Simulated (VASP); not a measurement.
# Nd (Fm-3m) in VASP: single point with PBEsol

Aim: the single point of Nd with PBEsol.

Program: VASP 6.6.1. These are calculated values, not measurements. Logs are shortened: lines on timing, memory, paths and dates and some standing lists are left out, and cuts for length are marked.

## 1. The cell of the first run

Symmetry: Fm-3m, No. 225, cubic system. Conventional cell: a = 4.917 Å, b = 4.917 Å, c = 4.917 Å, α = 90.00°, β = 90.00°, γ = 90.00°. Nd (site symmetry m-3m) has 12 Nd at 3.48 Å within 4.6 Å.

This isn't the form of Nd at room conditions, which is double hcp.

## 2. Single point, PBEsol, collinear spin, ferromagnetic start

The input, INCAR:

```
PREC = Accurate ; ENCUT = 600
EDIFF = 1E-6 ; ISMEAR = -1
SIGMA = 0.1 ; LREAL = F
LASPH = T ; NELM = 200
ALGO = Normal ; ISIF = 2
LWAVE = F ; LCHARG = F
ISPIN = 2 ; MAGMOM = 3.9
LORBIT = 11 ; LMAXMIX = 6
GGA = PS ; NBANDS = 17
GGA_COMPAT = F
```

The input, KPOINTS:

```
Automatic mesh
0
Gamma
  10 10 10
```

The input, POSCAR:

```
Nd
1.0
    0.0000000000      2.4585000000      2.4585000000
    2.4585000000      0.0000000000      2.4585000000
    2.4585000000      2.4585000000      0.0000000000
Nd
1
Direct
    0.0000000000      0.0000000000      0.0000000000
```

Potentials or basis: VASP PAW PBE potentials, release 64 (Nd).

The run is started by

```
> cat potpaw_PBE.64/Nd/POTCAR > POTCAR
> mpirun -np 1 vasp_std > vasp.out
```

OUTCAR:

```text
PREC = Accurate
   ENCUT = 600
   EDIFF = 1E-6
   ISMEAR = -1
   LREAL = F
   LASPH = T
   NELM = 200
   ISIF = 2
   ISPIN = 2
   LORBIT = 11
   GGA = PS

 ion  position               nearest neighbor table
   1  0.000  0.000  0.000-

  LATTYP: Found a face centered cubic cell.
 ALAT       =     4.9170000000

  Lattice vectors:

 A1 = (   0.0000000000,   2.4585000000,   2.4585000000)
 A2 = (   2.4585000000,   0.0000000000,   2.4585000000)
 A3 = (   2.4585000000,   2.4585000000,   0.0000000000)

Analysis of symmetry for initial positions (statically):
=====================================================================
 Subroutine PRICEL returns:
 Original cell was already a primitive cell.

 Routine SETGRP: Setting up the symmetry group for a
 face centered cubic supercell.

 Subroutine GETGRP returns: Found 48 space group operations
 (whereof 48 operations were pure point group operations)
 out of a pool of 48 trial point group operations.

The static configuration has the point symmetry O_h .

Analysis of symmetry for dynamics (positions and initial velocities):
=====================================================================
 Subroutine PRICEL returns:
 Original cell was already a primitive cell.

 Routine SETGRP: Setting up the symmetry group for a
 face centered cubic supercell.

 Subroutine GETGRP returns: Found 48 space group operations
 (whereof 48 operations were pure point group operations)
 out of a pool of 48 trial point group operations.

The dynamic configuration has the point symmetry O_h .

Analysis of structural, dynamic, and magnetic symmetry:
=====================================================================
 Subroutine PRICEL returns:
 Original cell was already a primitive cell.

 Routine SETGRP: Setting up the symmetry group for a
 face centered cubic supercell.

 Subroutine GETGRP returns: Found 48 space group operations
 (whereof 48 operations were pure point group operations)
 out of a pool of 48 trial point group operations.

The overall configuration has the point symmetry O_h .

 Subroutine INISYM returns: Found 48 space group operations
 (whereof 48 operations are pure point group operations),
 and found     1 'primitive' translations

----------------------------------------------------------------------------------------

                                     Primitive cell

  volume of cell :      29.7194

  direct lattice vectors                    reciprocal lattice vectors
     0.000000000  2.458500000  2.458500000    -0.203376042  0.203376042  0.203376042
     2.458500000  0.000000000  2.458500000     0.203376042 -0.203376042  0.203376042
     2.458500000  2.458500000  0.000000000     0.203376042  0.203376042 -0.203376042

  length of vectors
     3.476844043  3.476844043  3.476844043     0.352257638  0.352257638  0.352257638

  position of ions in fractional coordinates (direct lattice)
     0.000000000  0.000000000  0.000000000

  ion indices of the primitive-cell ions
   primitive index   ion index
                 1           1

----------------------------------------------------------------------------------------

 KPOINTS: Automatic mesh

Automatic generation of k-mesh.
 Grid dimensions read from file:
 generate k-points for:   10   10   10

 Generating k-lattice:

  Cartesian coordinates                     Fractional coordinates (reciprocal lattice)
    -0.020337604  0.020337604  0.020337604     0.100000000  0.000000000  0.000000000
     0.020337604 -0.020337604  0.020337604     0.000000000  0.100000000  0.000000000
     0.020337604  0.020337604 -0.020337604     0.000000000  0.000000000  0.100000000

  Length of vectors
     0.035225764  0.035225764  0.035225764

  Shift w.r.t. Gamma in fractional coordinates (k-lattice)
     0.000000000  0.000000000  0.000000000

 Subroutine IBZKPT returns following result:
 ===========================================

 Found     47 irreducible k-points:

 Following reciprocal coordinates:
            Coordinates               Weight
  0.000000  0.000000  0.000000      1.000000
  0.100000  0.000000  0.000000      8.000000
  0.200000  0.000000  0.000000      8.000000
  0.300000  0.000000  0.000000      8.000000
  0.400000  0.000000  0.000000      8.000000
  0.500000  0.000000  0.000000      4.000000
[... 16 lines left out ...]
  0.300000  0.300000  0.000000      6.000000
  0.400000  0.300000  0.000000     24.000000
 [... further k-points ...]
   k-points           NKPTS =     47   k-points in BZ     NKDIM =     47   number of bands    NBANDS=     17
   number of dos      NEDOS =    301   number of ions     NIONS =      1
   total plane-waves  NPLWV =  21952
   dimension x,y,z NGX =    28 NGY =   28 NGZ =   28
   dimension x,y,z NGXF=    56 NGYF=   56 NGZF=   56
   ions per type =               1
   NGX,Y,Z   is equivalent  to a cutoff of  13.39, 13.39, 13.39 a.u.
   NGXF,Y,Z  is equivalent  to a cutoff of  26.78, 26.78, 26.78 a.u.
 SYSTEM =  unknown system
   PREC   = accura    normal or accurate (medium, high low for compatibility)
   ISTART =      0    job   : 0-new  1-cont  2-samecut
   ICHARG =      2    charge: 1-file 2-atom 10-const
   ISPIN  =      2    spin polarized calculation?
   LNONCOLLINEAR =      F non collinear calculations
   LSORBIT =      F    spin-orbit coupling
   LASPH  =      T    aspherical Exc in radial PAW
   ENCUT  =  600.0 eV  44.10 Ry    6.64 a.u.   6.94  6.94  6.94*2*pi/ulx,y,z
   NELM   =    200;   NELMIN=  2; NELMDL= -5     # of ELM steps
   EDIFF  = 0.1E-05   stopping-criterion for ELM
   LREAL  =      F    real-space projection
   EDIFFG = 0.1E-04   stopping-criterion for IOM
   NSW    =      0    number of steps for IOM
   IBRION =     -1    ionic relax: 0-MD 1-quasi-New 2-CG
   NFREE  =      0    steps in history (QN), initial steepest desc. (CG)
   ISIF   =      2    stress and relaxation
   ISYM   =      2    0-nonsym 1-usesym 2-fastsym
   POTIM  = 0.5000    time-step for ionic-motion
   TEBEG  =    0.0;   TEEND  =   0.0 temperature during run
   PSTRESS=    0.0 pullay stress
   NELECT =      14.0000    total number of electrons
   NUPDOWN=      -1.0000    fix difference up-down
   EMIN   =  10.00;   EMAX   =-10.00  energy-range for DOS
   EFERMI =   0.00;   METHOD = LEGACY
   ISMEAR =    -1;   SIGMA  =   0.10  broadening in eV -4-tet -1-fermi 0-gaus
   EFERMI_NEDOS =   21; number of points for ismear=-14 and -15
   IALGO  =     38    algorithm
   IMIX   =      4    mixing-type and parameters
     AMIX     =   0.40;   BMIX     =  1.00
     AMIX_MAG =   1.60;   BMIX_MAG =  1.00
  volume/ion in A,a.u.               =      29.72       200.56
  Fermi-wavevector in a.u.,A,eV,Ry     =   1.273808  2.407148 22.076633  1.622587
  Thomas-Fermi vector in A             =   2.406611
   LORBIT       =     11    0 simple, 1 ext, 2 COOP (PROOUT), +10 PAW based schemes
   GGA     = PS    functional components
   LHFCALC =     F    Hartree Fock is set to
   AEXX    =    0.0000 exact exchange contribution
   IVDW    =     0    specifies the selected vdW correction
   LEPSILON=     F    determine dielectric tensor
   LRPA    =     F    only Hartree local field effects (RPA)
 spin polarized calculation
  energy-cutoff  :      600.00
  volume of cell :       29.72
 maximum number of plane-waves:      1006
   NGX = 13   NGY = 13   NGZ = 13

 number of electron      13.9999996 magnetization       3.9257741

 Free energy of the ion-electron system (eV)
  ---------------------------------------------------
  ext. energy  EPLUGINS =         0.00000000
  ---------------------------------------------------
  free energy    TOTEN  =        -6.88935595 eV

  energy without entropy =       -6.66407325  energy(sigma->0) =       -6.77671460

 E-fermi :   5.4218     XC(G=0): -10.6862

 val. band max:        5.4152111750   @ k =   0.4000   0.3000   0.1000
 cond. band min:       5.4263313793   @ k =  -0.2000   0.1000   0.0000
 fundamental gap:      0.0111202043
 Fermi energy:         5.4218063514

 spin component 1

 k-point     1 :       0.0000    0.0000    0.0000
  band No.  band energies     occupation
      1     -31.8827      1.00000
      2     -12.1806      1.00000
      3     -12.1806      1.00000
      4     -12.1806      1.00000
      5       1.4515      1.00000
      6       5.2279      0.87427
[... 9 lines left out ...]
     16      10.0782      0.00000
     17      10.0782      0.00000

 k-point     2 :       0.1000    0.0000    0.0000
  band No.  band energies     occupation
      1     -31.8600      1.00000
      2     -12.3729      1.00000
      3     -12.2025      1.00000
      4     -12.2025      1.00000
      5       1.8071      1.00000
      6       5.1662      0.92795
[... 9 lines left out ...]
     16       9.9204      0.00000
     17       9.9204      0.00000
[... 421 lines left out ...]
 k-point    24 :       0.4000    0.3000    0.0000
  band No.  band energies     occupation
      1     -31.6224      1.00000
      2     -13.5327      1.00000
      3     -12.7260      1.00000
      4     -12.6631      1.00000
      5       3.6419      1.00000
      6       4.1997      1.00000
[... 9 lines left out ...]
     16      11.4270      0.00000
     17      12.2959      0.00000

 [... further k-points ...]

 spin component 2

 k-point     1 :       0.0000    0.0000    0.0000
  band No.  band energies     occupation
      1     -30.2734      1.00000
      2     -10.8569      1.00000
      3     -10.8569      1.00000
      4     -10.8569      1.00000
      5       2.3046      1.00000
      6       6.9136      0.00000
[... 9 lines left out ...]
     16      10.9296      0.00000
     17      10.9296      0.00000

 k-point     2 :       0.1000    0.0000    0.0000
  band No.  band energies     occupation
      1     -30.2487      1.00000
      2     -11.0632      1.00000
      3     -10.8799      1.00000
      4     -10.8799      1.00000
      5       2.6691      1.00000
      6       6.7365      0.00000
[... 9 lines left out ...]
     16      10.7904      0.00000
     17      10.7904      0.00000
[... 421 lines left out ...]
 k-point    24 :       0.4000    0.3000    0.0000
  band No.  band energies     occupation
      1     -29.9902      1.00000
      2     -12.2901      1.00000
      3     -11.4358      1.00000
      4     -11.3684      1.00000
      5       4.3656      0.99997
      6       5.1564      0.93425
[... 9 lines left out ...]
     16      12.4896      0.00000
     17      13.2356      0.00000

 [... further k-points ...]

------------------------ aborting loop because EDIFF is reached ----------------------------------------

  FORCE on cell =-STRESS in cart. coord.  units (eV):
  Direction    XX          YY          ZZ          XY          YZ          ZX
  --------------------------------------------------------------------------------------
  -------------------------------------------------------------------------------------
  Total       -0.1958974     -0.1958974     -0.1958974      0.0000000      0.0000000     -0.0000000
  in kB      -10.5608427    -10.5608427    -10.5608427      0.0000000      0.0000000     -0.0000000
  external PRESSURE =     -10.5608427 kB  Pullay stress =       0.0000000 kB

 VOLUME and BASIS-vectors are now :
 -----------------------------------------------------------------------------
  energy-cutoff  :      600.00
  volume of cell :       29.72
      direct lattice vectors                 reciprocal lattice vectors
     0.000000000  2.458500000  2.458500000    -0.203376042  0.203376042  0.203376042
     2.458500000  0.000000000  2.458500000     0.203376042 -0.203376042  0.203376042
     2.458500000  2.458500000  0.000000000     0.203376042  0.203376042 -0.203376042

 POSITION                                       TOTAL-FORCE (eV/Angst)
 -----------------------------------------------------------------------------------
      0.00000      0.00000      0.00000         0.000000      0.000000      0.000000
 -----------------------------------------------------------------------------------
    total drift:                               -0.000000     -0.000000     -0.000000

  FREE ENERGIE OF THE ION-ELECTRON SYSTEM (eV)
  ---------------------------------------------------
  free  energy   TOTEN  =        -6.8893559485 eV

  energy  without entropy=       -6.6640732478  energy(sigma->0) =       -6.77671460

 total charge

# of ion       s       p       d       f       tot
--------------------------------------------------
    1        2.023   5.305   0.655   3.240  11.223

 magnetization (x)

# of ion       s       p       d       f       tot
--------------------------------------------------
    1       -0.000  -0.087   0.185   3.189   3.286
```

Wall time 2 min (1 thread of Intel Xeon 8481C, shared host); peak memory 0.21 GiB.

Results:

| Quantity | Value |
| --- | --- |
| Free energy | -6.8894 eV |
| Pressure | -1.1 GPa |
| Net moment | 3.93 μB per cell |
| Site moments | Nd +3.29 μB |
| Valence electrons inside the program's atomic spheres | Nd 11.22 |

Levels at points of the mesh, in eV from the Fermi level:
Spin up:
| k point | band 7 | band 8 | band 9 | band 10 | band 11 | band 12 |
| --- | --- | --- | --- | --- | --- | --- |
| (0.00, 0.00, 0.00) | 0.01 | 0.01 | 0.01 | 0.09 | 0.09 | 0.09 |
| (0.50, 0.00, 0.00) | -0.30 | -0.27 | 0.11 | 0.34 | 0.34 | 0.35 |
| (0.50, 0.50, 0.00) | -0.28 | -0.23 | -0.23 | 0.15 | 0.29 | 0.29 |
Spin down:
```csv
k point,band 2,band 3,band 4,band 5,band 6,band 7,band 8,band 9
"(0.00, 0.00, 0.00)",-16.28,-16.28,-16.28,-3.12,1.49,1.93,1.93,1.93
"(0.50, 0.00, 0.00)",-18.15,-16.51,-16.51,-1.27,1.50,2.12,2.23,2.23
"(0.50, 0.50, 0.00)",-18.00,-16.94,-16.94,-1.78,-0.83,2.09,2.27,2.27
```

Caveat: the magnetic or orbital state may not be the lowest; the PAW data sets were made with another functional, which shifts forces and pressure a little; spin-orbit coupling is left out, which moves the levels of the heavy elements; semilocal functionals describe open f shells poorly, which spoils levels, moments and volumes.
